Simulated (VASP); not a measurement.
# Cd (P6_3/mmc) in VASP: further runs

The runs below take Cd through electric field gradients, with PBEsol.

Program: VASP 6.6.1. These are calculated values, not measurements. Logs are shortened: lines on timing, memory, paths and dates and some standing lists are left out, and cuts for length are marked.

## Step 1: The cell of the first run

Symmetry: P6_3/mmc, No. 194, hexagonal system. The conventional cell has a = 2.918 Å, b = 2.918 Å, c = 5.503 Å, α = 90.00°, β = 90.00°, γ = 120.00°. Cd (site symmetry -6m2) has 12 Cd at 2.92 to 3.23 Å within 3.8 Å.

## Step 2: Electric field gradients, PBEsol (20.29 Å³/atom)

The input, INCAR:

```
PREC = Accurate ; ENCUT = 520
EDIFF = 1E-8 ; ISMEAR = -1
SIGMA = 0.05 ; LREAL = F
LASPH = T ; NELM = 100
ALGO = Normal ; ISIF = 2
LWAVE = F ; LCHARG = F
GGA = PS ; LEFG = T
NBANDS = 19
```

The input, KPOINTS:

```
Automatic mesh
0
Gamma
  14 14 7
```

The input, POSCAR:

```
Cd
1.0
    2.9180621286      0.0000000000      0.0000000000
   -1.4590310642      2.5271159331      0.0000000000
    0.0000000000      0.0000000000      5.5029719036
Cd
2
Direct
    0.3333333333      0.6666666667      0.2500000000
    0.6666666667      0.3333333333      0.7500000000
```

Potentials or basis: VASP PAW PBE potentials, release 64 (Cd).

Launch:

```console
cat potpaw_PBE.64/Cd/POTCAR > POTCAR
mpirun -np 1 vasp_std > vasp.out
```

OUTCAR:

```text
PREC = Accurate
   ENCUT = 520
   EDIFF = 1E-8
   ISMEAR = -1
   LREAL = F
   LASPH = T
   NELM = 100
   ISIF = 2
   GGA = PS

 ion  position               nearest neighbor table
   1  0.333  0.667  0.250-   2 3.23   2 3.23   2 3.23   2 3.23   2 3.23   2 3.23
   2  0.667  0.333  0.750-   1 3.23   1 3.23   1 3.23   1 3.23   1 3.23   1 3.23

  LATTYP: Found a hexagonal cell.
 ALAT       =     2.9180621286
 C/A-ratio  =     1.8858309594

  Lattice vectors:

 A1 = (   2.9180621286,   0.0000000000,   0.0000000000)
 A2 = (  -1.4590310642,   2.5271159331,   0.0000000000)
 A3 = (   0.0000000000,   0.0000000000,   5.5029719036)

Analysis of symmetry for initial positions (statically):
=====================================================================
 Subroutine PRICEL returns:
 Original cell was already a primitive cell.

 Routine SETGRP: Setting up the symmetry group for a
 hexagonal supercell.

 Subroutine GETGRP returns: Found 24 space group operations
 (whereof 12 operations were pure point group operations)
 out of a pool of 24 trial point group operations.

The static configuration has the point symmetry D_3d.
 The point group associated with its full space group is D_6h.

Analysis of symmetry for dynamics (positions and initial velocities):
=====================================================================
 Subroutine PRICEL returns:
 Original cell was already a primitive cell.

 Routine SETGRP: Setting up the symmetry group for a
 hexagonal supercell.

 Subroutine GETGRP returns: Found 24 space group operations
 (whereof 12 operations were pure point group operations)
 out of a pool of 24 trial point group operations.

The dynamic configuration has the point symmetry D_3d.
 The point group associated with its full space group is D_6h.

 Subroutine INISYM returns: Found 24 space group operations
 (whereof 12 operations are pure point group operations),
 and found     1 'primitive' translations

----------------------------------------------------------------------------------------

                                     Primitive cell

  volume of cell :      40.5805

  direct lattice vectors                    reciprocal lattice vectors
     2.918062129  0.000000000  0.000000000     0.342693183  0.197854002  0.000000000
    -1.459031064  2.527115933  0.000000000     0.000000000  0.395708003  0.000000000
     0.000000000  0.000000000  5.502971904     0.000000000  0.000000000  0.181719990

  length of vectors
     2.918062129  2.918062128  5.502971904     0.395708003  0.395708003  0.181719990

  position of ions in fractional coordinates (direct lattice)
     0.333333333  0.666666667  0.250000000
     0.666666667  0.333333333  0.750000000

  ion indices of the primitive-cell ions
   primitive index   ion index
                 1           1
                 2           2

----------------------------------------------------------------------------------------

 KPOINTS: Automatic mesh

Automatic generation of k-mesh.
 Grid dimensions read from file:
 generate k-points for:   14   14    7

 Generating k-lattice:

  Cartesian coordinates                     Fractional coordinates (reciprocal lattice)
     0.024478085  0.014132429  0.000000000     0.071428571 -0.000000000  0.000000000
     0.000000000  0.028264857  0.000000000     0.000000000  0.071428571  0.000000000
     0.000000000  0.000000000  0.025959999     0.000000000  0.000000000  0.142857143

  Length of vectors
     0.028264857  0.028264857  0.025959999

  Shift w.r.t. Gamma in fractional coordinates (k-lattice)
     0.000000000  0.000000000  0.000000000

 Subroutine IBZKPT returns following result:
 ===========================================

 Found     96 irreducible k-points:

 Following reciprocal coordinates:
            Coordinates               Weight
  0.000000  0.000000  0.000000      1.000000
  0.071429  0.000000  0.000000      6.000000
  0.142857  0.000000  0.000000      6.000000
  0.214286 -0.000000  0.000000      6.000000
  0.285714 -0.000000  0.000000      6.000000
  0.357143 -0.000000  0.000000      6.000000
[... 16 lines left out ...]
  0.285714  0.285714  0.000000      6.000000
  0.357143  0.285714  0.000000      6.000000
 [... further k-points ...]
   k-points           NKPTS =     96   k-points in BZ     NKDIM =     96   number of bands    NBANDS=     19
   number of dos      NEDOS =    301   number of ions     NIONS =      2
   total plane-waves  NPLWV =  24192
   dimension x,y,z NGX =    24 NGY =   24 NGZ =   42
   dimension x,y,z NGXF=    48 NGYF=   48 NGZF=   84
   ions per type =               2
   NGX,Y,Z   is equivalent  to a cutoff of  13.67, 13.67, 12.69 a.u.
   NGXF,Y,Z  is equivalent  to a cutoff of  27.35, 27.35, 25.38 a.u.
 SYSTEM =  unknown system
   PREC   = accura    normal or accurate (medium, high low for compatibility)
   ISTART =      0    job   : 0-new  1-cont  2-samecut
   ICHARG =      2    charge: 1-file 2-atom 10-const
   ISPIN  =      1    spin polarized calculation?
   LNONCOLLINEAR =      F non collinear calculations
   LSORBIT =      F    spin-orbit coupling
   LASPH  =      T    aspherical Exc in radial PAW
   ENCUT  =  520.0 eV  38.22 Ry    6.18 a.u.   5.43  5.43 10.23*2*pi/ulx,y,z
   NELM   =    100;   NELMIN=  2; NELMDL= -5     # of ELM steps
   EDIFF  = 0.1E-07   stopping-criterion for ELM
   LREAL  =      F    real-space projection
   EDIFFG = 0.1E-06   stopping-criterion for IOM
   NSW    =      0    number of steps for IOM
   IBRION =     -1    ionic relax: 0-MD 1-quasi-New 2-CG
   NFREE  =      0    steps in history (QN), initial steepest desc. (CG)
   ISIF   =      2    stress and relaxation
   ISYM   =      2    0-nonsym 1-usesym 2-fastsym
   POTIM  = 0.5000    time-step for ionic-motion
   TEBEG  =    0.0;   TEEND  =   0.0 temperature during run
   PSTRESS=    0.0 pullay stress
   NELECT =      24.0000    total number of electrons
   NUPDOWN=      -1.0000    fix difference up-down
   EMIN   =  10.00;   EMAX   =-10.00  energy-range for DOS
   EFERMI =   0.00;   METHOD = LEGACY
   ISMEAR =    -1;   SIGMA  =   0.05  broadening in eV -4-tet -1-fermi 0-gaus
   EFERMI_NEDOS =   21; number of points for ismear=-14 and -15
   IALGO  =     38    algorithm
   IMIX   =      4    mixing-type and parameters
     AMIX     =   0.40;   BMIX     =  1.00
     AMIX_MAG =   1.60;   BMIX_MAG =  1.00
  volume/ion in A,a.u.               =      20.29       136.93
  Fermi-wavevector in a.u.,A,eV,Ry     =   1.374167  2.596799 25.692364  1.888336
  Thomas-Fermi vector in A             =   2.499618
   LORBIT       =      0    0 simple, 1 ext, 2 COOP (PROOUT), +10 PAW based schemes
   GGA     = PS    functional components
   LHFCALC =     F    Hartree Fock is set to
   AEXX    =    0.0000 exact exchange contribution
   IVDW    =     0    specifies the selected vdW correction
   LEPSILON=     F    determine dielectric tensor
   LRPA    =     F    only Hartree local field effects (RPA)
 non-spin polarized calculation
  energy-cutoff  :      520.00
  volume of cell :       40.58
 maximum number of plane-waves:      1119
 NGX is ok and might be reduce to    24

 number of electron      24.0000016 magnetization

 Free energy of the ion-electron system (eV)
  ---------------------------------------------------
  ext. energy  EPLUGINS =         0.00000000
  ---------------------------------------------------
  free energy    TOTEN  =        -2.37586339 eV

  energy without entropy =       -2.36966941  energy(sigma->0) =       -2.37276640

 E-fermi :   3.2511     XC(G=0): -11.5433

 val. band max:        3.2509058536   @ k =   0.3571   0.0714   0.0000
 cond. band min:       3.2655166930   @ k =   0.2143   0.1429   0.0000
 fundamental gap:      0.0146108393
 Fermi energy:         3.2510843741

 k-point     1 :       0.0000    0.0000    0.0000
  band No.  band energies     occupation
      1      -6.8768      2.00000
      2      -6.5908      2.00000
      3      -6.1130      2.00000
      4      -6.1130      2.00000
      5      -6.0532      2.00000
      6      -6.0532      2.00000
[... 11 lines left out ...]
     18      18.7914      0.00000
     19      19.3335      0.00000
[... 485 lines left out ...]
 k-point    24 :       0.3571    0.2857    0.0000
  band No.  band energies     occupation
      1      -6.4651      2.00000
      2      -6.2517      2.00000
      3      -6.1140      2.00000
      4      -6.0415      2.00000
      5      -6.0191      2.00000
      6      -5.8881      2.00000
[... 11 lines left out ...]
     18       9.5925      0.00000
     19      11.4556      0.00000

 [... further k-points ...]

------------------------ aborting loop because EDIFF is reached ----------------------------------------

  FORCE on cell =-STRESS in cart. coord.  units (eV):
  Direction    XX          YY          ZZ          XY          YZ          ZX
  --------------------------------------------------------------------------------------
  -------------------------------------------------------------------------------------
  Total        0.9568222      0.9568222      0.3590177      0.0000000      0.0000000      0.0000000
  in kB       37.7767714     37.7767714     14.1745551      0.0000000      0.0000000      0.0000000
  external PRESSURE =      29.9093660 kB  Pullay stress =       0.0000000 kB

 VOLUME and BASIS-vectors are now :
 -----------------------------------------------------------------------------
  energy-cutoff  :      520.00
  volume of cell :       40.58
      direct lattice vectors                 reciprocal lattice vectors
     2.918062129  0.000000000  0.000000000     0.342693183  0.197854002  0.000000000
    -1.459031064  2.527115933  0.000000000     0.000000000  0.395708003  0.000000000
     0.000000000  0.000000000  5.502971904     0.000000000  0.000000000  0.181719990

 POSITION                                       TOTAL-FORCE (eV/Angst)
 -----------------------------------------------------------------------------------
     -0.00000      1.68474      1.37574        -0.000000      0.000000      0.000000
      1.45903      0.84237      4.12723         0.000000     -0.000000      0.000000
 -----------------------------------------------------------------------------------
    total drift:                               -0.000000      0.000000     -0.000000

  FREE ENERGIE OF THE ION-ELECTRON SYSTEM (eV)
  ---------------------------------------------------
  free  energy   TOTEN  =        -2.3758633858 eV

  energy  without entropy=       -2.3696694089  energy(sigma->0) =       -2.37276640

 Electric field gradients (V/A^2)
---------------------------------------------------------------------
 ion       V_xx      V_yy      V_zz      V_xy      V_xz      V_yz
---------------------------------------------------------------------
   1     -45.318   -45.316    90.634     0.001     0.000    -0.000
   2     -45.318   -45.316    90.634     0.001    -0.000     0.000
---------------------------------------------------------------------

 Electric field gradients after diagonalization (V/A^2)
 (convention: |V_zz| > |V_xx| > |V_yy|)
----------------------------------------------------------------------
 ion       V_xx      V_yy      V_zz     asymmetry (V_yy - V_xx)/ V_zz
----------------------------------------------------------------------
   1     -45.318   -45.316    90.634       0.000
   2     -45.318   -45.316    90.634       0.000
----------------------------------------------------------------------

           NMR quadrupolar parameters

 Cq : quadrupolar parameter    Cq=e*Q*V_zz/h
 eta: asymmetry parameters     (V_yy - V_xx)/ V_zz
 Q  : nuclear electric quadrupole moment in mb (millibarn)
----------------------------------------------------------------------
 ion       Cq(MHz)       eta       Q (mb)
----------------------------------------------------------------------
   1       0.219       0.000       1.000
   2       0.219       0.000       1.000
----------------------------------------------------------------------
```

Run time: 38 s. Hardware: 1 thread of Intel Xeon 6975P-C (Granite Rapids), shared host; peak memory 0.19 GiB.

Results:

| Quantity | Value |
| --- | --- |
| Free energy | -2.3759 eV |
| Pressure | 3.0 GPa |
| Band gap on the k mesh | zero (bands 12 and 13 overlap by 4.35 eV) |
| Largest electric field gradient by atom | Cd +90.6 V/Å² |

Stress tensor (GPa, compression positive):
```
3.78 0.00 0.00
0.00 3.78 0.00
0.00 0.00 1.42
```

Levels at points of the mesh, in eV from the Fermi level:
```tsv
k point	band 9	band 10	band 11	band 12	band 13	band 14	band 15	band 16
(0.00, 0.00, 0.00)	-8.76	-8.47	-8.47	-3.37	-2.99	10.91	14.72	15.51
(0.50, 0.00, 0.00)	-8.18	-8.15	-2.54	-1.87	2.09	3.06	3.52	5.42
```

Electric field gradients, principal values (V/Å²):
```tsv
atom	least	middle	greatest (by size)
1 Cd	-45.316	-45.318	90.634
2 Cd	-45.316	-45.318	90.634
```

Caveat: without QUAD_EFG the Cq values of the log hold for a quadrupole moment of 1 mb, not for the nuclei; the PAW data sets were made with another functional, which shifts forces and pressure a little.

(Part 1 of 2 ends here.)

The gap in the log of VASP goes by the Fermi energy; the results here count the filled bands.